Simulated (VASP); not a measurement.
# GaN in VASP: a series of runs, part 2 of 2

VASP 6.6.1. Earlier steps stand in the parts before.

### Step 5. Single point, LDA

The input, INCAR:

```
  PREC = Accurate
  ENCUT = 520
  EDIFF = 1E-6
  ISMEAR = 0
  SIGMA = 0.02
  LREAL = False
  LASPH = True
  NELM = 120
  ALGO = Normal
  ISIF = 2
  LWAVE = False
  LCHARG = True
  LDIPOL = True
  IDIPOL = 3
  DIPOL = 0.5 0.5 0.500
  GGA = CA
  LELF = True
  LVHAR = True
  LVACPOTAV = True
  NBANDS = 16
  GGA_COMPAT = False
  NELMDL = -8
```

The input, KPOINTS:

```
regular mesh
0
Gamma
  12 12 1
```

The input, POSCAR:

```
GaN
1.0
    3.2820000000      0.0000000000      0.0000000000
   -1.6410000000      2.8422953752      0.0000000000
    0.0000000000      0.0000000000     28.0000000000
Ga N
1 1
Direct
    0.3333333333      0.6666666667      0.5127500000
    0.6666666667      0.3333333333      0.4872500000
```

Potentials or basis: VASP PAW LDA potentials, release 64 (Ga_d, N).

Started as:

```sh
$ cat potpaw_LDA.64/Ga_d/POTCAR potpaw_LDA.64/N/POTCAR > POTCAR
$ mpirun -np 1 vasp_std > vasp.out
```

OUTCAR:

```text
PREC = Accurate
   ENCUT = 520
   EDIFF = 1E-6
   ISMEAR = 0
   LREAL = False
   LASPH = True
   NELM = 120
   ISIF = 2
   GGA = CA
   NELMDL = -8

 ion  position               nearest neighbor table
   1  0.333  0.667  0.513-   2 2.02   2 2.02   2 2.02
   2  0.667  0.333  0.487-   1 2.02   1 2.02   1 2.02

  LATTYP: Found a hexagonal cell.
 ALAT       =     3.2820000000
 C/A-ratio  =     8.5313833029

  Lattice vectors:

 A1 = (   3.2820000000,   0.0000000000,   0.0000000000)
 A2 = (  -1.6410000000,   2.8422953752,   0.0000000000)
 A3 = (   0.0000000000,   0.0000000000,  28.0000000000)

Analysis of symmetry for initial positions (statically):
=====================================================================
 Subroutine PRICEL returns:
 Original cell was already a primitive cell.

 Routine SETGRP: Setting up the symmetry group for a
 hexagonal supercell.

 Subroutine GETGRP returns: Found  6 space group operations
 (whereof  6 operations were pure point group operations)
 out of a pool of 24 trial point group operations.

The static configuration has the point symmetry C_3v.

Analysis of symmetry for dynamics (positions and initial velocities):
=====================================================================
[... 161 lines left out ...]
 Fermi energy:        -4.6783863166

 k-point     1 :       0.0000    0.0000    0.0000
  band No.  band energies     occupation
      1     -19.0981      2.00000
      2     -18.4490      2.00000
      3     -18.4490      2.00000
      4     -18.3332      2.00000
      5     -18.3332      2.00000
      6     -17.7212      2.00000
[... 338 lines left out ...]
      3     -18.4363      2.00000
      4     -18.3623      2.00000
      5     -18.2590      2.00000
      6     -15.8590      2.00000
[... 8 lines left out ...]
     15       5.2469      0.00000
     16       5.5404      0.00000

------------------------ aborting loop because EDIFF is reached ----------------------------------------

  FORCE on cell =-STRESS in cart. coord.  units (eV):
  Direction    XX          YY          ZZ          XY          YZ          ZX
  --------------------------------------------------------------------------------------
  -------------------------------------------------------------------------------------
  Total       -4.0618426     -4.0618426     -2.7392445      0.0000000      0.0000000      0.0000000
  in kB      -24.9153998    -24.9153998    -16.8025643      0.0000000      0.0000000      0.0000000
  external PRESSURE =     -22.2111213 kB  Pullay stress =       0.0000000 kB

 VOLUME and BASIS-vectors are now :
 -----------------------------------------------------------------------------
  energy-cutoff  :      520.00
  volume of cell :      261.20
      direct lattice vectors                 reciprocal lattice vectors
     3.282000000  0.000000000  0.000000000     0.304692261  0.175914159  0.000000000
    -1.641000000  2.842295375  0.000000000     0.000000000  0.351828318  0.000000000
     0.000000000  0.000000000 28.000000000     0.000000000  0.000000000  0.035714286

 POSITION                                       TOTAL-FORCE (eV/Angst)
 -----------------------------------------------------------------------------------
     -0.00000      1.89486     14.35700        -0.000000      0.000000     -3.830569
      1.64100      0.94743     13.64300         0.000000      0.000000      3.830569
 -----------------------------------------------------------------------------------
    total drift:                               -0.000000      0.000000     -0.000967

  FREE ENERGIE OF THE ION-ELECTRON SYSTEM (eV)
  ---------------------------------------------------
  free  energy   TOTEN  =       -11.5080274650 eV

  energy  without entropy=      -11.5080274650  energy(sigma->0) =      -11.50802747

 vacuum level on the upper side and lower side of the slab        -0.651         2.521
```

stdout:

```text
POSCAR found type information on POSCAR GaN
 POSCAR found :  2 types and       2 ions
 scaLAPACK will be used
 LDA part: xc-table for (Slater(with rela. corr.)+CA(PZ))
 , standard interpolation
 POSCAR, INCAR and KPOINTS ok, starting setup
 FFT: planning ... GRIDC
 FFT: planning ... GRID_SOFT
 FFT: planning ... GRID
 WAVECAR not read
 entering main loop
 -----------------------------------------------------------------------------
|                                                                             |
|           W    W    AA    RRRRR   N    N  II  N    N   GGGG   !!!           |
|           W    W   A  A   R    R  NN   N  II  NN   N  G    G  !!!           |
|           W    W  A    A  R    R  N N  N  II  N N  N  G       !!!           |
|           W WW W  AAAAAA  RRRRR   N  N N  II  N  N N  G  GGG   !            |
|           WW  WW  A    A  R   R   N   NN  II  N   NN  G    G                |
|           W    W  A    A  R    R  N    N  II  N    N   GGGG   !!!           |
|                                                                             |
|     Did not find any points to average over, which means that no vacuum     |
|     field-free region was found. Please increase the size of  your cell     |
|     in the dimension of the dipole correction to obtain accurate            |
|     workfunction values.                                                    |
|                                                                             |
 -----------------------------------------------------------------------------
```

Run time: 3.6 min. Hardware: 1 thread of AMD EPYC (Zen 3), shared host; peak memory 0.27 GiB.

What came out:

```yaml
Free_energy: -11.5080 eV
Largest_force: 3.831 eV/Å
Band_gap_on_the_k_mesh: 1.13 eV
```

Forces in eV/Å, atoms in the order of the input:
```
Ga   0.000  0.000 -3.831
N    0.000  0.000  3.831
```

### Step 6. Single point, LDA

This run uses another cell than the first one.

The input, INCAR:

```
ALGO     = Normal         # electronic algorithm
DIPOL    = 0.5 0.5 0.500
EDIFF    = 1E-6           # SCF threshold, eV
ENCUT    = 520            # plane-wave cutoff, eV
GGA_COMPAT= F            
IDIPOL   = 3            
ISIF     = 2              # what is computed and relaxed
ISMEAR   = 0              # smearing method
LASPH    = T              # aspherical terms in the spheres
LCHARG   = T              # write CHGCAR
LDIPOL   = T            
LELF     = T              # ELF
LREAL    = F              # projectors in reciprocal space
LVACPOTAV= T            
LVHAR    = T            
LWAVE    = F              # write WAVECAR
NBANDS   = 16             # bands
NELM     = 120            # most SCF steps
NELMDL   = -8           
PREC     = Accurate       # precision mode
SIGMA    = 0.02           # smearing width, eV
```

The input, KPOINTS:

```
k-points
0
Gamma
  12 12 1
```

The input, POSCAR:

```
GaN
1.0
    3.2210000000      0.0000000000      0.0000000000
   -1.6105000000      2.7894678256      0.0000000000
    0.0000000000      0.0000000000     28.0000000000
Ga N
1 1
Direct
    0.3333333333      0.6666666667      0.5025535714
    0.6666666667      0.3333333333      0.4974464286
```

Potentials or basis: VASP PAW LDA potentials, release 64 (Ga_d, N).

Started as:

```sh
$ cat potpaw_LDA.64/Ga_d/POTCAR potpaw_LDA.64/N/POTCAR > POTCAR
$ mpirun -np 1 vasp_std > vasp.out
```

OUTCAR:

```text
EDIFF = 1E-6
   ENCUT = 520
   ISIF = 2
   ISMEAR = 0
   LASPH = T
   LREAL = F
   NELM = 120
   NELMDL = -8
   PREC = Accurate

 ion  position               nearest neighbor table
   1  0.333  0.667  0.503-   2 1.87   2 1.87   2 1.87
   2  0.667  0.333  0.497-   1 1.87   1 1.87   1 1.87

  LATTYP: Found a hexagonal cell.
 ALAT       =     3.2210000000
 C/A-ratio  =     8.6929524992

  Lattice vectors:

 A1 = (   3.2210000000,   0.0000000000,   0.0000000000)
 A2 = (  -1.6105000000,   2.7894678256,   0.0000000000)
 A3 = (   0.0000000000,   0.0000000000,  28.0000000000)

Analysis of symmetry for initial positions (statically):
=====================================================================
 Subroutine PRICEL returns:
 Original cell was already a primitive cell.

 Routine SETGRP: Setting up the symmetry group for a
 hexagonal supercell.

 Subroutine GETGRP returns: Found  6 space group operations
 (whereof  6 operations were pure point group operations)
 out of a pool of 24 trial point group operations.

The static configuration has the point symmetry C_3v.

[... 157 lines left out ...]
 E-fermi :  -4.6199     XC(G=0):  -1.6457

 val. band max:       -4.7476617547   @ k =   0.3333   0.3333   0.0000
 cond. band min:      -2.6888894764   @ k =   0.0000   0.0000   0.0000
 fundamental gap:      2.0587722783
 Fermi energy:        -4.6199392845

 k-point     1 :       0.0000    0.0000    0.0000
  band No.  band energies     occupation
      1     -19.8662      2.00000
      2     -18.2473      2.00000
      3     -18.2473      2.00000
      4     -18.0095      2.00000
      5     -18.0095      2.00000
      6     -17.2542      2.00000
[... 338 lines left out ...]
      3     -18.1038      2.00000
      4     -18.0741      2.00000
      5     -17.9574      2.00000
      6     -15.6013      2.00000
[... 8 lines left out ...]
     15       6.7409      0.00000
     16       6.8757      0.00000

------------------------ aborting loop because EDIFF is reached ----------------------------------------

  FORCE on cell =-STRESS in cart. coord.  units (eV):
  Direction    XX          YY          ZZ          XY          YZ          ZX
  --------------------------------------------------------------------------------------
  -------------------------------------------------------------------------------------
  Total       -2.1842546     -2.1842546     -0.1025938     -0.0000000      0.0000000     -0.0000000
  in kB      -13.9105319    -13.9105319     -0.6533734     -0.0000000      0.0000000     -0.0000000
  external PRESSURE =      -9.4914790 kB  Pullay stress =       0.0000000 kB

 VOLUME and BASIS-vectors are now :
 -----------------------------------------------------------------------------
  energy-cutoff  :      520.00
  volume of cell :      251.58
      direct lattice vectors                 reciprocal lattice vectors
     3.221000000  0.000000000  0.000000000     0.310462589  0.179245659  0.000000000
    -1.610500000  2.789467826  0.000000000     0.000000000  0.358491319  0.000000000
     0.000000000  0.000000000 28.000000000     0.000000000  0.000000000  0.035714286

 POSITION                                       TOTAL-FORCE (eV/Angst)
 -----------------------------------------------------------------------------------
     -0.00000      1.85965     14.07150         0.000000     -0.000000     -0.643691
      1.61050      0.92982     13.92850        -0.000000      0.000000      0.643691
 -----------------------------------------------------------------------------------
    total drift:                               -0.000000     -0.000001      0.000179

  FREE ENERGIE OF THE ION-ELECTRON SYSTEM (eV)
  ---------------------------------------------------
  free  energy   TOTEN  =       -12.8570105420 eV

  energy  without entropy=      -12.8570105420  energy(sigma->0) =      -12.85701054

 vacuum level on the upper side and lower side of the slab         0.534         1.365
```

Run time: 1.9 min. Hardware: 1 thread of Intel Xeon 8481C, shared host; peak memory 0.3 GiB.

What came out:

- Free energy: -12.8570 eV
- Largest force: 0.644 eV/Å
- Band gap on the k mesh: 2.06 eV (least direct gap 2.39 eV)

Forces in eV/Å, atoms in the order of the input:
```
Ga   0.000  0.000 -0.644
N    0.000  0.000  0.644
```

### Step 7. The runs side by side

| cell | gap on the mesh (eV) | largest force (eV/Å) |
| --- | --- | --- |
| a = 3.282, b = 3.282, c = 28.000 Å, angles 90.0, 90.0, 120.0°, 2 atoms, atomic positions A | 1.72 | 0.66 |
| a = 3.039, b = 3.039, c = 28.000 Å, angles 90.0, 90.0, 120.0°, 2 atoms, atomic positions B | 1.77 | 1.59 |
| a = 2.917, b = 2.917, c = 28.000 Å, angles 90.0, 90.0, 120.0°, 2 atoms, atomic positions A | 2.49 | 0.05 |
| a = 3.282, b = 3.282, c = 28.000 Å, angles 90.0, 90.0, 120.0°, 2 atoms, atomic positions C | 1.13 | 3.83 |
| a = 3.221, b = 3.221, c = 28.000 Å, angles 90.0, 90.0, 120.0°, 2 atoms, atomic positions A | 2.06 | 0.64 |

Alike in all rows: task single point; level LDA; potentials or basis VASP PAW LDA potentials, release 64 (Ga_d, N); no spin polarisation; k mesh 12 × 12 × 1; cutoff (eV) 520; smearing gaussian 0.02 eV.

Absolute energies hang on the potentials; compare differences alone.
